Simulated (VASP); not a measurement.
# ZnO in VASP: further runs

The runs below take ZnO through single point, with LDA.

All numbers are computed with VASP 6.6.1; they aren't measurements. Logs are shortened: lines on timing, memory, paths and dates and some standing lists are left out, and cuts for length are marked.

**1. The cell of the first run**

Symmetry: P6_3mc, No. 186, hexagonal system. Conventional cell: a = 3.205 Å, b = 3.205 Å, c = 5.169 Å, α = 90.00°, β = 90.00°, γ = 120.00°. Within 2.6 Å of Zn (site symmetry 3m) lie 4 O at 1.95 to 1.96 Å. Within 2.6 Å of O (site symmetry 3m) lie 4 Zn at 1.95 to 1.96 Å.

**2. Single point, LDA**

INCAR reads:

```
PREC = Accurate ; ENCUT = 520
EDIFF = 1E-6 ; ISMEAR = -1
SIGMA = 0.05 ; LREAL = False
LASPH = True ; NELM = 80
ALGO = Normal ; ISIF = 2
LWAVE = False ; LCHARG = False
GGA = CA ; NBANDS = 26
```

KPOINTS reads:

```
regular mesh
0
Gamma
  12 12 7
```

POSCAR reads:

```
ZnO
1.0
    3.2046482722      0.0000000000      0.0000000000
   -1.6023241361      2.7753068139      0.0000000000
    0.0000000000      0.0000000000      5.1693095994
Zn O
2 2
Direct
    0.6666666700      0.3333333300      0.5005917000
    0.3333333300      0.6666666700      0.0005917000
    0.6666666700      0.3333333300      0.8797183000
    0.3333333300      0.6666666700      0.3797183000
```

Potentials or basis: VASP PAW LDA potentials, release 64 (Zn, O).

The run is started by

```bash
cat potpaw_LDA.64/Zn/POTCAR potpaw_LDA.64/O/POTCAR > POTCAR
mpirun -np 1 vasp_std > vasp.out
```

OUTCAR:

```text
PREC = Accurate
   ENCUT = 520
   EDIFF = 1E-6
   ISMEAR = -1
   LREAL = False
   LASPH = True
   NELM = 80
   ISIF = 2
   GGA = CA

 ion  position               nearest neighbor table
   1  0.667  0.333  0.501-   4 1.95   4 1.95   4 1.95   3 1.96
   2  0.333  0.667  0.001-   3 1.95   3 1.95   3 1.95   4 1.96
   3  0.667  0.333  0.880-   2 1.95   2 1.95   2 1.95   1 1.96
   4  0.333  0.667  0.380-   1 1.95   1 1.95   1 1.95   2 1.96

  LATTYP: Found a hexagonal cell.
 ALAT       =     3.2046482722
 C/A-ratio  =     1.6130661340

  Lattice vectors:

 A1 = (   3.2046482722,   0.0000000000,   0.0000000000)
 A2 = (  -1.6023241361,   2.7753068139,   0.0000000000)
 A3 = (   0.0000000000,   0.0000000000,   5.1693095994)

Analysis of symmetry for initial positions (statically):
=====================================================================
 Subroutine PRICEL returns:
 Original cell was already a primitive cell.

 Routine SETGRP: Setting up the symmetry group for a
 hexagonal supercell.

 Subroutine GETGRP returns: Found 12 space group operations
 (whereof  6 operations were pure point group operations)
 out of a pool of 24 trial point group operations.

The static configuration has the point symmetry C_3v.
 The point group associated with its full space group is C_6v.

Analysis of symmetry for dynamics (positions and initial velocities):
=====================================================================
 Subroutine PRICEL returns:
 Original cell was already a primitive cell.

 Routine SETGRP: Setting up the symmetry group for a
 hexagonal supercell.

 Subroutine GETGRP returns: Found 12 space group operations
 (whereof  6 operations were pure point group operations)
 out of a pool of 24 trial point group operations.

The dynamic configuration has the point symmetry C_3v.
 The point group associated with its full space group is C_6v.

 Subroutine INISYM returns: Found 12 space group operations
 (whereof  6 operations are pure point group operations),
 and found     1 'primitive' translations

----------------------------------------------------------------------------------------

                                     Primitive cell

  volume of cell :      45.9752

  direct lattice vectors                    reciprocal lattice vectors
[... 82 lines left out ...]
   PREC   = accura    normal or accurate (medium, high low for compatibility)
   ISTART =      0    job   : 0-new  1-cont  2-samecut
   ICHARG =      2    charge: 1-file 2-atom 10-const
   ISPIN  =      1    spin polarized calculation?
   LNONCOLLINEAR =      F non collinear calculations
   LSORBIT =      F    spin-orbit coupling
   LASPH  =      T    aspherical Exc in radial PAW
   ENCUT  =  520.0 eV  38.22 Ry    6.18 a.u.   5.96  5.96  9.61*2*pi/ulx,y,z
   NELM   =     80;   NELMIN=  2; NELMDL= -5     # of ELM steps
   EDIFF  = 0.1E-05   stopping-criterion for ELM
   LREAL  =      F    real-space projection
   EDIFFG = 0.1E-04   stopping-criterion for IOM
   NSW    =      0    number of steps for IOM
   IBRION =     -1    ionic relax: 0-MD 1-quasi-New 2-CG
   NFREE  =      0    steps in history (QN), initial steepest desc. (CG)
   ISIF   =      2    stress and relaxation
   ISYM   =      2    0-nonsym 1-usesym 2-fastsym
   POTIM  = 0.5000    time-step for ionic-motion
   TEBEG  =    0.0;   TEEND  =   0.0 temperature during run
   PSTRESS=    0.0 pullay stress
   NELECT =      36.0000    total number of electrons
   NUPDOWN=      -1.0000    fix difference up-down
   EMIN   =  10.00;   EMAX   =-10.00  energy-range for DOS
   EFERMI =   0.00;   METHOD = LEGACY
   ISMEAR =    -1;   SIGMA  =   0.05  broadening in eV -4-tet -1-fermi 0-gaus
   EFERMI_NEDOS =   21; number of points for ismear=-14 and -15
   IALGO  =     38    algorithm
   IMIX   =      4    mixing-type and parameters
     AMIX     =   0.40;   BMIX     =  1.00
     AMIX_MAG =   1.60;   BMIX_MAG =  1.00
  volume/ion in A,a.u.               =      11.49        77.56
  Fermi-wavevector in a.u.,A,eV,Ry     =   1.508925  2.851455 30.978494  2.276855
  Thomas-Fermi vector in A             =   2.619315
   LORBIT       =      0    0 simple, 1 ext, 2 COOP (PROOUT), +10 PAW based schemes
   GGA     = CA    functional components
   LHFCALC =     F    Hartree Fock is set to
   AEXX    =    0.0000 exact exchange contribution
   IVDW    =     0    specifies the selected vdW correction
   LEPSILON=     F    determine dielectric tensor
   LRPA    =     F    only Hartree local field effects (RPA)
 non-spin polarized calculation
  energy-cutoff  :      520.00
  volume of cell :       45.98
 maximum number of plane-waves:      1257
 NGX is ok and might be reduce to    24
   NGX = 11   NGY = 11   NGZ = 19

 number of electron      35.9999998 magnetization

 Free energy of the ion-electron system (eV)
  ---------------------------------------------------
  ext. energy  EPLUGINS =         0.00000000
  ---------------------------------------------------
  free energy    TOTEN  =       -21.15808974 eV

  energy without entropy =      -21.15808756  energy(sigma->0) =      -21.15808865

 E-fermi :   1.6614     XC(G=0): -11.6487

 val. band max:        1.2107003293   @ k =   0.0000   0.0000   0.0000
 cond. band min:       2.0001812794   @ k =   0.0000   0.0000   0.0000
 fundamental gap:      0.7894809501
 Fermi energy:         1.6614152114

 k-point     1 :       0.0000    0.0000    0.0000
  band No.  band energies     occupation
      1     -16.8881      2.00000
      2     -16.0661      2.00000
      3      -4.7850      2.00000
      4      -4.7447      2.00000
      5      -4.7447      2.00000
      6      -4.6972      2.00000
[... 685 lines left out ...]
     25      14.6398      0.00000
     26      15.3121      0.00000

 [... further k-points ...]
[... 5 lines left out ...]
  --------------------------------------------------------------------------------------
  -------------------------------------------------------------------------------------
  Total       -0.3127005     -0.3127005     -0.2581417      0.0000000      0.0000000     -0.0000000
  in kB      -10.8972090    -10.8972090     -8.9959045      0.0000000      0.0000000     -0.0000000
  external PRESSURE =     -10.2634408 kB  Pullay stress =       0.0000000 kB

 VOLUME and BASIS-vectors are now :
 -----------------------------------------------------------------------------
  energy-cutoff  :      520.00
  volume of cell :       45.98
      direct lattice vectors                 reciprocal lattice vectors
     3.204648272  0.000000000  0.000000000     0.312046726  0.180160261  0.000000000
    -1.602324136  2.775306814  0.000000000     0.000000000  0.360320522  0.000000000
     0.000000000  0.000000000  5.169309599     0.000000000  0.000000000  0.193449431

 POSITION                                       TOTAL-FORCE (eV/Angst)
 -----------------------------------------------------------------------------------
      1.60232      0.92510      2.58771         0.000000     -0.000000      0.004499
     -0.00000      1.85020      0.00306        -0.000000     -0.000000      0.004499
      1.60232      0.92510      4.54754         0.000000     -0.000000     -0.004499
     -0.00000      1.85020      1.96288        -0.000000      0.000000     -0.004499
 -----------------------------------------------------------------------------------
    total drift:                               -0.000015      0.000010      0.000035

  FREE ENERGIE OF THE ION-ELECTRON SYSTEM (eV)
  ---------------------------------------------------
  free  energy   TOTEN  =       -21.1580897411 eV

  energy  without entropy=      -21.1580875622  energy(sigma->0) =      -21.15808865
```

stdout:

```text
POSCAR found type information on POSCAR ZnO
 POSCAR found :  2 types and       4 ions
 scaLAPACK will be used
 LDA part: xc-table for (Slater(with rela. corr.)+CA(PZ))
 , standard interpolation
 POSCAR, INCAR and KPOINTS ok, starting setup
 FFT: planning ... GRIDC
 FFT: planning ... GRID_SOFT
 FFT: planning ... GRID
 WAVECAR not read
 entering main loop
```

Run time: 48 s. Hardware: 1 thread of Intel Xeon 6975P-C, shared host; peak memory 0.19 GiB.

What came out:

| Quantity | Value |
| --- | --- |
| Free energy | -21.1581 eV |
| Pressure | -1.0 GPa |
| Largest force | 0.004 eV/Å |
| Band gap on the k mesh | 0.79 eV, direct |

Forces in eV/Å, atoms in the order of the input:
```
Zn   0.000  0.000  0.004
Zn   0.000  0.000  0.004
O    0.000  0.000 -0.004
O    0.000  0.000 -0.004
```

Levels at points of the mesh, in eV from the valence-band top:
| k point | band 15 | band 16 | band 17 | band 18 | band 19 | band 20 | band 21 | band 22 |
| --- | --- | --- | --- | --- | --- | --- | --- | --- |
| (0.00, 0.00, 0.00) | -0.84 | -0.10 | 0.00 | 0.00 | 0.79 | 5.23 | 8.17 | 12.87 |
| (0.50, 0.00, 0.00) | -2.98 | -2.41 | -1.37 | -0.89 | 5.83 | 6.75 | 7.45 | 8.61 |

LDA gaps usually lie below the measured ones, often by a third to a half.

**3. Single point, LDA**

This run uses another cell than the first one, of 11.85 Å³/atom, 1.031 times its volume.

INCAR reads:

```
SYSTEM = ZnO
ALGO = Normal
EDIFF = 1E-7
ENCUT = 520
ISIF = 2
ISMEAR = -1
LASPH = .TRUE.
LCHARG = .TRUE.
LELF = .TRUE.
LREAL = .FALSE.
LVHAR = .TRUE.
LWAVE = .FALSE.
NBANDS = 26
NELM = 100
PREC = Accurate
SIGMA = 0.05
```

KPOINTS reads:

```
k-points
0
G
  12 12 7
  0 0 0
```

POSCAR reads:

```
ZnO
1.0
    3.2373510235      0.0000000000      0.0000000000
   -1.6186755117      2.8036282273      0.0000000000
    0.0000000000      0.0000000000      5.2220613000
Zn O
2 2
Direct
    0.6666666700      0.3333333300      0.5005917000
    0.3333333300      0.6666666700      0.0005917000
    0.6666666700      0.3333333300      0.8797183000
    0.3333333300      0.6666666700      0.3797183000
```

Potentials or basis: VASP PAW LDA potentials, release 64 (Zn, O).

The run is started by

```bash
cat potpaw_LDA.64/Zn/POTCAR potpaw_LDA.64/O/POTCAR > POTCAR
mpirun -np 1 vasp_std > vasp.out
```

It took 59 s on 1 thread of Intel Xeon 6975P-C, shared host; peak memory 0.2 GiB.

Results (log left out):

```yaml
Free_energy: -21.1304 eV
Pressure: -5.5 GPa
Largest_force: 0.003 eV/Å
Band_gap_on_the_k_mesh: 0.74 eV, direct
```

Forces in eV/Å, atoms in the order of the input:
```
Zn   0.000  0.000  0.003
Zn   0.000  0.000  0.003
O    0.000  0.000 -0.003
O    0.000  0.000 -0.003
```

Stress tensor (GPa, compression positive):
```
-5.57  0.00  0.00
 0.00 -5.57  0.00
 0.00  0.00 -5.34
```

Levels at points of the mesh, in eV from the valence-band top:
| k point | band 14 | band 15 | band 16 | band 17 | band 18 | band 19 | band 20 | band 21 | band 22 | band 23 |
| --- | --- | --- | --- | --- | --- | --- | --- | --- | --- | --- |
| (0.00, 0.00, 0.00) | -0.81 | -0.81 | -0.09 | 0.00 | 0.00 | 0.74 | 5.12 | 8.07 | 12.72 | 12.72 |
| (0.50, 0.00, 0.00) | -3.62 | -2.89 | -2.30 | -1.32 | -0.85 | 5.70 | 6.71 | 7.42 | 8.40 | 10.44 |

A hybrid or GW would open this gap; LDA tends to underestimate it.

**4. Single point, LDA**

This run uses another cell than the first one, of 12.20 Å³/atom, 1.062 times its volume.

INCAR reads:

```
SYSTEM = ZnO
PREC     = Accurate       ! precision mode
ENCUT    = 520            ! plane-wave cutoff, eV
EDIFF    = 1E-7           ! SCF threshold, eV
ISMEAR   = -1             ! smearing method
SIGMA    = 0.05           ! smearing width, eV
LREAL    = .False.        ! projectors in reciprocal space
LASPH    = .True.         ! aspherical terms in the spheres
NELM     = 100            ! most SCF steps
ALGO     = Normal         ! electronic algorithm
ISIF     = 2              ! what is computed and relaxed
LWAVE    = .False.        ! write WAVECAR
LCHARG   = .True.         ! write CHGCAR
LELF     = .True.         ! ELF
LVHAR    = .True.       
NBANDS   = 26             ! bands
```

KPOINTS reads:

```
Automatic mesh
0
Gamma
  12 12 7
  0 0 0
```

POSCAR reads:

```
ZnO
1.0
    3.2694060886      0.0000000000      0.0000000000
   -1.6347030443      2.8313887280      0.0000000000
    0.0000000000      0.0000000000      5.2737682400
Zn O
2 2
Direct
    0.6666666700      0.3333333300      0.5005917000
    0.3333333300      0.6666666700      0.0005917000
    0.6666666700      0.3333333300      0.8797183000
    0.3333333300      0.6666666700      0.3797183000
```

The run is started by

```bash
cat potpaw_LDA.64/Zn/POTCAR potpaw_LDA.64/O/POTCAR > POTCAR
mpirun -np 1 vasp_std > vasp.out
```

It took 56 s on 1 thread of Intel Xeon 6975P-C, shared host; peak memory 0.2 GiB.

Results (log left out):

```yaml
Free_energy: -21.0661 eV
Pressure: -9.2 GPa
Band_gap_on_the_k_mesh: 0.69 eV, direct
```

Forces on the atoms (eV/Å):
```
Zn   0.000  0.000  0.002
Zn   0.000  0.000  0.002
O    0.000  0.000 -0.002
O    0.000  0.000 -0.002
```

Stress tensor (GPa, compression positive):
```
-9.34  0.00  0.00
 0.00 -9.34  0.00
 0.00  0.00 -9.07
```

Levels at points of the mesh, in eV from the valence-band top:
```csv
k point,band 14,band 15,band 16,band 17,band 18,band 19,band 20,band 21,band 22,band 23
"(0.00, 0.00, 0.00)",-0.77,-0.77,-0.08,0.00,0.00,0.69,5.00,7.97,12.57,12.57
"(0.50, 0.00, 0.00)",-3.52,-2.80,-2.20,-1.27,-0.81,5.57,6.68,7.38,8.20,10.29
```

A hybrid or GW would open this gap; LDA tends to underestimate it.

**5. Single point, LDA**

This run uses another cell than the first one, of 11.85 Å³/atom, 1.031 times its volume.

INCAR reads:

```
SYSTEM = ZnO
  PREC = Accurate
  ENCUT = 520
  EDIFF = 1E-6
  ISMEAR = -1
  SIGMA = 0.05
  LREAL = .False.
  LASPH = .True.
  NELM = 100
  ALGO = Normal
  ISIF = 2
  LWAVE = .False.
  LCHARG = .False.
  GGA = CA
  NBANDS = 26
```

KPOINTS reads:

```
regular mesh
0
Gamma
  12 12 7
  0 0 0
```

POSCAR reads:

```
ZnO
1.0
    3.2373510235      0.0000000000      0.0000000000
   -1.6186755117      2.8036282273      0.0000000000
    0.0000000000      0.0000000000      5.2220613000
Zn O
2 2
Direct
    0.6666666700      0.3333333300      0.5197412263
    0.3333333300      0.6666666700      0.0005917000
    0.6666666700      0.3333333300      0.8797183000
    0.3333333300      0.6666666700      0.3797183000
```

The run is started by

```bash
cat potpaw_LDA.64/Zn/POTCAR potpaw_LDA.64/O/POTCAR > POTCAR
mpirun -np 1 vasp_std > vasp.out
```

It took 72 s on 1 thread of Intel Xeon 6975P-C, shared host; peak memory 0.23 GiB.

It converged, with:

```
Free energy            : -21.0661 eV
Pressure               : -5.0 GPa
Largest force          : 1.390 eV/Å
Band gap on the k mesh : 0.72 eV, direct
```

Forces on the atoms (eV/Å):
```
Zn   0.000  0.000 -1.390
Zn   0.000  0.000  0.498
O    0.000  0.000  0.697
O    0.000  0.000  0.195
```

Stress tensor (GPa, compression positive):
```
-6.82  0.00  0.00
 0.00 -6.82  0.00
 0.00  0.00 -1.46
```

Levels at points of the mesh, in eV from the valence-band top:
```
           k point  band 15  band 16  band 17  band 18  band 19  band 20  band 21  band 22
(0.00, 0.00, 0.00)    -0.94    -0.06     0.00     0.00     0.72     5.16     8.10    12.69
(0.50, 0.00, 0.00)    -2.93    -2.38    -1.38    -0.73     5.65     6.68     7.34     8.39
```

Caveat: forces of over 1 eV/Å act on the atoms, so gaps and moduli don't describe the material at rest.

**6. Summary**

| cell | gap on the mesh (eV) | pressure (GPa) |
| --- | --- | --- |
| a = 3.205, b = 3.205, c = 5.169 Å, angles 90.0, 90.0, 120.0°, 4 atoms | 0.79 | -1.0 |
| a = 3.237, b = 3.237, c = 5.222 Å, angles 90.0, 90.0, 120.0°, 4 atoms | 0.72 | -5.0 |
| a = 3.269, b = 3.269, c = 5.274 Å, angles 90.0, 90.0, 120.0°, 4 atoms | 0.69 | -9.2 |

Alike in all rows: task single point; level LDA; potentials or basis VASP PAW LDA potentials, release 64 (Zn, O); no spin polarisation; k mesh 12 × 12 × 7; cutoff (eV) 520; smearing fermi-dirac 0.05 eV.

Caveats: forces of over 1 eV/Å act on the atoms, so gaps and moduli don't describe the material at rest (some runs).

Absolute energies hang on the potentials; compare differences alone.
